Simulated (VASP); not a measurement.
# ZrO2 (Fm-3m) in VASP: further runs

ZrO2 is run at these levels: LDA; tasks: single point.

Program: VASP 6.6.1. These are calculated values, not measurements. Logs are shortened: lines on timing, memory, paths and dates and some standing lists are left out, and cuts for length are marked.

### Step 1. The cell of the first run

Symmetry: Fm-3m, No. 225, cubic system. The conventional cell has a = 5.090 Å, b = 5.090 Å, c = 5.090 Å, α = 90.00°, β = 90.00°, γ = 90.00°. Zr (site symmetry m-3m) has 8 O at 2.20 Å within 2.9 Å. O (site symmetry -43m) has 4 Zr at 2.20 Å and 6 O at 2.55 Å within 2.9 Å.

### Step 2. Single point, LDA

Contents of INCAR:

```
  ALGO = Normal
  EDIFF = 1E-6
  ENCUT = 600
  GGA_COMPAT = False
  ISIF = 2
  ISMEAR = 0
  LASPH = True
  LCHARG = False
  LREAL = False
  LWAVE = False
  NBANDS = 19
  NELM = 120
  PREC = Accurate
  SIGMA = 0.1
```

Contents of KPOINTS:

```
k-points
0
Gamma
  6 6 6
```

Contents of POSCAR:

```
ZrO2
1.0
    0.0000000000      2.5450727100      2.5450727100
    2.5450727100      0.0000000000      2.5450727100
    2.5450727100      2.5450727100      0.0000000000
Zr O
1 2
Direct
    0.0000000000      0.0000000000      0.0000000000
    0.2500000000      0.2500000000      0.2500000000
    0.7500000000      0.7500000000      0.7500000000
```

Potentials or basis: VASP PAW LDA potentials, release 64 (Zr_sv, O).

Started as:

```console
cat potpaw_LDA.64/Zr_sv/POTCAR potpaw_LDA.64/O/POTCAR > POTCAR
mpirun -np 1 vasp_std > vasp.out
```

OUTCAR:

```text
EDIFF = 1E-6
   ENCUT = 600
   ISIF = 2
   ISMEAR = 0
   LASPH = True
   LREAL = False
   NELM = 120
   PREC = Accurate

 ion  position               nearest neighbor table
   1  0.000  0.000  0.000-   3 2.20   3 2.20   3 2.20   2 2.20   3 2.20   2 2.20   2 2.20   2 2.20

   2  0.250  0.250  0.250-   1 2.20   1 2.20   1 2.20   1 2.20
   3  0.750  0.750  0.750-   1 2.20   1 2.20   1 2.20   1 2.20

  LATTYP: Found a face centered cubic cell.
 ALAT       =     5.0901454200

  Lattice vectors:

 A1 = (   0.0000000000,   2.5450727100,   2.5450727100)
 A2 = (   2.5450727100,   0.0000000000,   2.5450727100)
 A3 = (   2.5450727100,   2.5450727100,   0.0000000000)

Analysis of symmetry for initial positions (statically):
=====================================================================
 Subroutine PRICEL returns:
 Original cell was already a primitive cell.

 Routine SETGRP: Setting up the symmetry group for a
 face centered cubic supercell.

 Subroutine GETGRP returns: Found 48 space group operations
 (whereof 48 operations were pure point group operations)
 out of a pool of 48 trial point group operations.

The static configuration has the point symmetry O_h .

Analysis of symmetry for dynamics (positions and initial velocities):
=====================================================================
 Subroutine PRICEL returns:
 Original cell was already a primitive cell.

 Routine SETGRP: Setting up the symmetry group for a
 face centered cubic supercell.

 Subroutine GETGRP returns: Found 48 space group operations
 (whereof 48 operations were pure point group operations)
 out of a pool of 48 trial point group operations.

The dynamic configuration has the point symmetry O_h .

 Subroutine INISYM returns: Found 48 space group operations
 (whereof 48 operations are pure point group operations),
 and found     1 'primitive' translations

----------------------------------------------------------------------------------------

                                     Primitive cell

  volume of cell :      32.9709

  direct lattice vectors                    reciprocal lattice vectors
     0.000000000  2.545072710  2.545072710    -0.196458041  0.196458041  0.196458041
     2.545072710  0.000000000  2.545072710     0.196458041 -0.196458041  0.196458041
     2.545072710  2.545072710  0.000000000     0.196458041  0.196458041 -0.196458041

  length of vectors
     3.599276344  3.599276344  3.599276344     0.340275309  0.340275309  0.340275309

  position of ions in fractional coordinates (direct lattice)
     0.000000000  0.000000000  0.000000000
     0.250000000  0.250000000  0.250000000
     0.750000000  0.750000000  0.750000000

  ion indices of the primitive-cell ions
   primitive index   ion index
                 1           1
                 2           2
                 3           3

----------------------------------------------------------------------------------------

 KPOINTS: k-points

Automatic generation of k-mesh.
 Grid dimensions read from file:
 generate k-points for:    6    6    6

 Generating k-lattice:

  Cartesian coordinates                     Fractional coordinates (reciprocal lattice)
    -0.032743007  0.032743007  0.032743007     0.166666667  0.000000000  0.000000000
     0.032743007 -0.032743007  0.032743007     0.000000000  0.166666667  0.000000000
     0.032743007  0.032743007 -0.032743007     0.000000000  0.000000000  0.166666667

  Length of vectors
     0.056712552  0.056712552  0.056712552

  Shift w.r.t. Gamma in fractional coordinates (k-lattice)
     0.000000000  0.000000000  0.000000000

 Subroutine IBZKPT returns following result:
 ===========================================

 Found     16 irreducible k-points:

 Following reciprocal coordinates:
            Coordinates               Weight
  0.000000  0.000000  0.000000      1.000000
  0.166667  0.000000  0.000000      8.000000
  0.333333  0.000000  0.000000      8.000000
  0.500000  0.000000  0.000000      4.000000
  0.166667  0.166667  0.000000      6.000000
  0.333333  0.166667  0.000000     24.000000
[... 8 lines left out ...]
 -0.333333  0.333333  0.166667     24.000000
 -0.333333  0.500000  0.166667     12.000000
   k-points           NKPTS =     16   k-points in BZ     NKDIM =     16   number of bands    NBANDS=     19
   number of dos      NEDOS =    301   number of ions     NIONS =      3
   total plane-waves  NPLWV =  27000
   dimension x,y,z NGX =    30 NGY =   30 NGZ =   30
   dimension x,y,z NGXF=    60 NGYF=   60 NGZF=   60
   ions per type =               1   2
   NGX,Y,Z   is equivalent  to a cutoff of  13.86, 13.86, 13.86 a.u.
   NGXF,Y,Z  is equivalent  to a cutoff of  27.71, 27.71, 27.71 a.u.
 SYSTEM =  unknown system
   PREC   = accura    normal or accurate (medium, high low for compatibility)
   ISTART =      0    job   : 0-new  1-cont  2-samecut
   ICHARG =      2    charge: 1-file 2-atom 10-const
   ISPIN  =      1    spin polarized calculation?
   LNONCOLLINEAR =      F non collinear calculations
   LSORBIT =      F    spin-orbit coupling
   LASPH  =      T    aspherical Exc in radial PAW
   ENCUT  =  600.0 eV  44.10 Ry    6.64 a.u.   7.19  7.19  7.19*2*pi/ulx,y,z
   NELM   =    120;   NELMIN=  2; NELMDL= -5     # of ELM steps
   EDIFF  = 0.1E-05   stopping-criterion for ELM
   LREAL  =      F    real-space projection
[... 7 lines left out ...]
   TEBEG  =    0.0;   TEEND  =   0.0 temperature during run
   PSTRESS=    0.0 pullay stress
   NELECT =      24.0000    total number of electrons
   NUPDOWN=      -1.0000    fix difference up-down
   EMIN   =  10.00;   EMAX   =-10.00  energy-range for DOS
   EFERMI =   0.00;   METHOD = LEGACY
   ISMEAR =     0;   SIGMA  =   0.10  broadening in eV -4-tet -1-fermi 0-gaus
   EFERMI_NEDOS =   21; number of points for ismear=-14 and -15
   IALGO  =     38    algorithm
   IMIX   =      4    mixing-type and parameters
     AMIX     =   0.40;   BMIX     =  1.00
     AMIX_MAG =   1.60;   BMIX_MAG =  1.00
  volume/ion in A,a.u.               =      10.99        74.17
  Fermi-wavevector in a.u.,A,eV,Ry     =   1.472657  2.782919 29.507224  2.168720
  Thomas-Fermi vector in A             =   2.587645
   LORBIT       =      0    0 simple, 1 ext, 2 COOP (PROOUT), +10 PAW based schemes
   GGA     = CA    functional components
   LHFCALC =     F    Hartree Fock is set to
   AEXX    =    0.0000 exact exchange contribution
   IVDW    =     0    specifies the selected vdW correction
   LEPSILON=     F    determine dielectric tensor
   LRPA    =     F    only Hartree local field effects (RPA)
 non-spin polarized calculation
 Gauss-broadening in eV      SIGMA  =   0.10
  energy-cutoff  :      600.00
  volume of cell :       32.97
 maximum number of plane-waves:      1113
 NGX is ok and might be reduce to    30
   NGX = 15   NGY = 15   NGZ = 15

 number of electron      23.9999995 magnetization

 Free energy of the ion-electron system (eV)
  ---------------------------------------------------
  ext. energy  EPLUGINS =         0.00000000
  ---------------------------------------------------
  free energy    TOTEN  =       -31.34283507 eV

  energy without entropy =      -31.34283507  energy(sigma->0) =      -31.34283507

 E-fermi :   7.4465     XC(G=0): -12.2758

 val. band max:        6.9381365071   @ k =   0.5000   0.5000   0.0000
 cond. band min:      10.1697554738   @ k =   0.0000   0.0000   0.0000
 fundamental gap:      3.2316189666
 Fermi energy:         7.4464787411

 k-point     1 :       0.0000    0.0000    0.0000
  band No.  band energies     occupation
      1     -40.7961      2.00000
      2     -18.7829      2.00000
      3     -18.7829      2.00000
      4     -18.7829      2.00000
      5     -10.9860      2.00000
      6      -8.3160      2.00000
[... 11 lines left out ...]
     18      16.3307      0.00000
     19      21.0037      0.00000

 k-point     2 :       0.1667    0.0000    0.0000
  band No.  band energies     occupation
      1     -40.7840      2.00000
      2     -18.9755      2.00000
      3     -18.8014      2.00000
      4     -18.8014      2.00000
      5     -10.6108      2.00000
      6      -8.5849      2.00000
[... 11 lines left out ...]
     18      15.9508      0.00000
     19      20.4762      0.00000

 k-point     3 :       0.3333    0.0000    0.0000
  band No.  band energies     occupation
      1     -40.7595      2.00000
      2     -19.3242      2.00000
      3     -18.8377      2.00000
      4     -18.8377      2.00000
      5     -10.0509      2.00000
      6      -8.8369      2.00000
[... 11 lines left out ...]
     18      16.1982      0.00000
     19      19.9604      0.00000

 k-point     4 :       0.5000    0.0000    0.0000
  band No.  band energies     occupation
      1     -40.7472      2.00000
      2     -19.4841      2.00000
      3     -18.8557      2.00000
      4     -18.8557      2.00000
      5      -9.9900      2.00000
      6      -8.6982      2.00000
[... 11 lines left out ...]
     18      15.6877      0.00000
     19      20.6995      0.00000

 k-point     5 :       0.1667    0.1667    0.0000
  band No.  band energies     occupation
      1     -40.7799      2.00000
      2     -18.9956      2.00000
      3     -18.8290      2.00000
      4     -18.8290      2.00000
      5     -10.4656      2.00000
      6      -8.6893      2.00000
[... 11 lines left out ...]
     18      15.7916      0.00000
     19      20.7938      0.00000
[... 158 lines left out ...]
      2     -19.5364      2.00000
      3     -18.9648      2.00000
      4     -18.9648      2.00000
      5      -9.5865      2.00000
      6      -8.7883      2.00000
[... 11 lines left out ...]
     18      20.1953      0.00000
     19      20.4074      0.00000

 k-point    14 :       0.5000    0.3333    0.1667
  band No.  band energies     occupation
      1     -40.7432      2.00000
      2     -19.3392      2.00000
      3     -19.0467      2.00000
      4     -18.9004      2.00000
      5      -9.3838      2.00000
      6      -9.2197      2.00000
[... 11 lines left out ...]
     18      17.5293      0.00000
     19      21.3874      0.00000

 k-point    15 :      -0.3333    0.3333    0.1667
  band No.  band energies     occupation
      1     -40.7350      2.00000
      2     -19.3323      2.00000
      3     -19.1659      2.00000
      4     -18.9270      2.00000
      5      -9.3758      2.00000
      6      -9.0560      2.00000
[... 11 lines left out ...]
     18      18.1281      0.00000
     19      21.6934      0.00000

 k-point    16 :      -0.3333    0.5000    0.1667
  band No.  band energies     occupation
      1     -40.7310      2.00000
      2     -19.4024      2.00000
      3     -19.1173      2.00000
      4     -18.9680      2.00000
      5      -9.3741      2.00000
      6      -8.9757      2.00000
[... 11 lines left out ...]
     18      19.2968      0.00000
     19      21.5484      0.00000

------------------------ aborting loop because EDIFF is reached ----------------------------------------

  FORCE on cell =-STRESS in cart. coord.  units (eV):
  Direction    XX          YY          ZZ          XY          YZ          ZX
  --------------------------------------------------------------------------------------
  -------------------------------------------------------------------------------------
  Total       -1.8483020     -1.8483020     -1.8483020      0.0000000     -0.0000000     -0.0000000
  in kB      -89.8158390    -89.8158390    -89.8158390      0.0000000     -0.0000000     -0.0000000
  external PRESSURE =     -89.8158390 kB  Pullay stress =       0.0000000 kB

 VOLUME and BASIS-vectors are now :
 -----------------------------------------------------------------------------
  energy-cutoff  :      600.00
  volume of cell :       32.97
      direct lattice vectors                 reciprocal lattice vectors
     0.000000000  2.545072710  2.545072710    -0.196458041  0.196458041  0.196458041
     2.545072710  0.000000000  2.545072710     0.196458041 -0.196458041  0.196458041
     2.545072710  2.545072710  0.000000000     0.196458041  0.196458041 -0.196458041

 POSITION                                       TOTAL-FORCE (eV/Angst)
 -----------------------------------------------------------------------------------
      0.00000      0.00000      0.00000        -0.000000      0.000000     -0.000000
      1.27254      1.27254      1.27254         0.000000      0.000000     -0.000000
      3.81761      3.81761      3.81761        -0.000000     -0.000000      0.000000
 -----------------------------------------------------------------------------------
    total drift:                                0.000000     -0.000000      0.000000

  FREE ENERGIE OF THE ION-ELECTRON SYSTEM (eV)
  ---------------------------------------------------
  free  energy   TOTEN  =       -31.3428350665 eV

  energy  without entropy=      -31.3428350665  energy(sigma->0) =      -31.34283507
```

Wall time 30 s (1 thread of Intel Xeon 8259CL, shared host); peak memory 0.15 GiB.

Results:

```
Free energy            : -31.3428 eV
Pressure               : -9.0 GPa
Band gap on the k mesh : 3.23 eV (least direct gap 3.65 eV)
```

Caveat: the cell stands under tension. A k mesh can miss the band edges.

### Step 3. Single point, LDA

This run uses another cell than the first one, of 10.60 Å³/atom.

Contents of INCAR:

```
ALGO = Normal ; EDIFF = 1E-6
ENCUT = 600 ; GGA_COMPAT = F
ISIF = 2 ; ISMEAR = 0
LASPH = T ; LCHARG = T
LELF = T ; LREAL = F
LVHAR = T ; LWAVE = F
NBANDS = 19 ; NELM = 120
PREC = Accurate ; SIGMA = 0.1
```

KPOINTS is that of step 2.

Contents of POSCAR:

```
ZrO2
1.0
    0.0000000000      2.5142764160      2.5142764160
    2.5142764160      0.0000000000      2.5142764160
    2.5142764160      2.5142764160      0.0000000000
Zr O
1 2
Direct
    0.0000000000      0.0000000000      0.0000000000
    0.2500000000      0.2500000000      0.2500000000
    0.7500000000      0.7500000000      0.7500000000
```

Potentials or basis: VASP PAW LDA potentials, release 64 (Zr_sv, O).

Started as:

```console
cat potpaw_LDA.64/Zr_sv/POTCAR potpaw_LDA.64/O/POTCAR > POTCAR
mpirun -np 1 vasp_std > vasp.out
```

OUTCAR:

```text
EDIFF = 1E-6
   ENCUT = 600
   ISIF = 2
   ISMEAR = 0
   LASPH = T
   LREAL = F
   NELM = 120
   PREC = Accurate

 ion  position               nearest neighbor table
   1  0.000  0.000  0.000-   2 2.18   3 2.18   3 2.18   3 2.18   3 2.18   2 2.18   2 2.18   2 2.18

   2  0.250  0.250  0.250-   1 2.18   1 2.18   1 2.18   1 2.18
   3  0.750  0.750  0.750-   1 2.18   1 2.18   1 2.18   1 2.18

  LATTYP: Found a face centered cubic cell.
 ALAT       =     5.0285528320

  Lattice vectors:

 A1 = (   0.0000000000,   2.5142764160,   2.5142764160)
 A2 = (   2.5142764160,   0.0000000000,   2.5142764160)
 A3 = (   2.5142764160,   2.5142764160,   0.0000000000)

Analysis of symmetry for initial positions (statically):
=====================================================================
 Subroutine PRICEL returns:
 Original cell was already a primitive cell.

 Routine SETGRP: Setting up the symmetry group for a
 face centered cubic supercell.

[... 153 lines left out ...]
  ext. energy  EPLUGINS =         0.00000000
  ---------------------------------------------------
  free energy    TOTEN  =       -31.37248955 eV

  energy without entropy =      -31.37248955  energy(sigma->0) =      -31.37248955

 E-fermi :   7.7968     XC(G=0): -12.4687

 val. band max:        7.3626082535   @ k =   0.5000   0.5000   0.0000
 cond. band min:      10.6895664417   @ k =   0.0000   0.0000   0.0000
 fundamental gap:      3.3269581883
 Fermi energy:         7.7967536495

 k-point     1 :       0.0000    0.0000    0.0000
  band No.  band energies     occupation
      1     -40.2067      2.00000
      2     -18.1976      2.00000
      3     -18.1976      2.00000
      4     -18.1976      2.00000
      5     -10.7390      2.00000
      6      -7.9314      2.00000
[... 329 lines left out ...]
      6      -8.5484      2.00000
[... 11 lines left out ...]
     18      19.9834      0.00000
     19      22.4424      0.00000

------------------------ aborting loop because EDIFF is reached ----------------------------------------

  FORCE on cell =-STRESS in cart. coord.  units (eV):
  Direction    XX          YY          ZZ          XY          YZ          ZX
  --------------------------------------------------------------------------------------
  -------------------------------------------------------------------------------------
  Total        0.0424913      0.0424913      0.0424913      0.0000000     -0.0000000     -0.0000000
  in kB        2.1416167      2.1416167      2.1416167      0.0000000     -0.0000000     -0.0000000
  external PRESSURE =       2.1416167 kB  Pullay stress =       0.0000000 kB

 VOLUME and BASIS-vectors are now :
 -----------------------------------------------------------------------------
  energy-cutoff  :      600.00
  volume of cell :       31.79
      direct lattice vectors                 reciprocal lattice vectors
     0.000000000  2.514276416  2.514276416    -0.198864372  0.198864372  0.198864372
     2.514276416  0.000000000  2.514276416     0.198864372 -0.198864372  0.198864372
     2.514276416  2.514276416  0.000000000     0.198864372  0.198864372 -0.198864372

 POSITION                                       TOTAL-FORCE (eV/Angst)
 -----------------------------------------------------------------------------------
      0.00000      0.00000      0.00000         0.000000      0.000000      0.000000
      1.25714      1.25714      1.25714         0.000000      0.000000     -0.000000
      3.77141      3.77141      3.77141        -0.000000     -0.000000      0.000000
 -----------------------------------------------------------------------------------
    total drift:                                0.000000      0.000000      0.000000

  FREE ENERGIE OF THE ION-ELECTRON SYSTEM (eV)
  ---------------------------------------------------
  free  energy   TOTEN  =       -31.3724895485 eV

  energy  without entropy=      -31.3724895485  energy(sigma->0) =      -31.37248955
```

stdout:

```text
POSCAR found type information on POSCAR ZrO
 POSCAR found :  2 types and       3 ions
 scaLAPACK will be used
 LDA part: xc-table for (Slater(with rela. corr.)+CA(PZ))
 , standard interpolation
 POSCAR, INCAR and KPOINTS ok, starting setup
 FFT: planning ... GRIDC
 FFT: planning ... GRID_SOFT
 FFT: planning ... GRID
 WAVECAR not read
 entering main loop
```

Run time: 25 s. Hardware: 1 thread of Intel Xeon 8259CL, shared host; peak memory 0.14 GiB.

What came out:

```
Free energy            : -31.3725 eV
Pressure               : 0.2 GPa
Band gap on the k mesh : 3.33 eV (least direct gap 3.78 eV)
```

A k mesh can miss the band edges.

[end of part 1 of 2]
